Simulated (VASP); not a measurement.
SnS2:

```
Sn S
1.0
     3.66075    0.00000    0.00000
    -1.83038    3.17031    0.00000
     0.00000    0.00000    5.96178
Sn S
1 2
Direct
  0.00000 0.00000 0.00000
  0.33333 0.66667 0.24559
  0.66667 0.33333 0.75441
```

Base run:

| Item | Value |
| --- | --- |
| Program | VASP 6.6.1 |
| Functional | PBE |
| Potentials or basis | VASP PAW PBE potentials, release 64 (Sn_d, S) |
| Cutoff | 500 eV |
| k mesh | 6 × 6 × 4 |
| Occupations | gaussian, width 0.5 eV |
| Spin | no spin polarisation |

Its results: band gap on the k mesh 1.51 eV (least direct gap 1.92 eV); pressure 3.0 GPa; largest force 0.213 eV/Å.

Problem. The run is repeated on the same cell with these changes: functional from PBE to HSE06; cutoff from 500 eV to 400 eV; k mesh from 6 × 6 × 4 to 6 × 6 × 2. What comes out?

Solution. Band gap on the k mesh 2.43 eV (least direct gap 2.80 eV); pressure -0.3 GPa; largest force 0.265 eV/Å.

Several settings changed at once.

Caveats: some runs use coarse meshes; so wide a smearing shifts energies and pressures; spin-orbit coupling is left out, which moves the levels of the heavy elements; this functional lacks dispersion, which binds layers or chains, so the pressure and a relaxed spacing across them are unreliable; the cell stands under pressure (at least some runs); the PAW data sets were made with another functional, which shifts forces and pressure a little (at least some runs).

A k mesh can miss the band edges.

Wall times with 3 atoms in the input: PBE single point, 34 s on one MPI rank of Intel Xeon Platinum 8488C (Sapphire Rapids); HSE06 single point, 22 min on one MPI rank of Intel Xeon Platinum 8259CL (Skylake/Cascade Lake). Launch command: `mpirun -np 1 vasp_std > vasp.out`. Each time covers all that its run computed. The hosts were shared with other jobs.
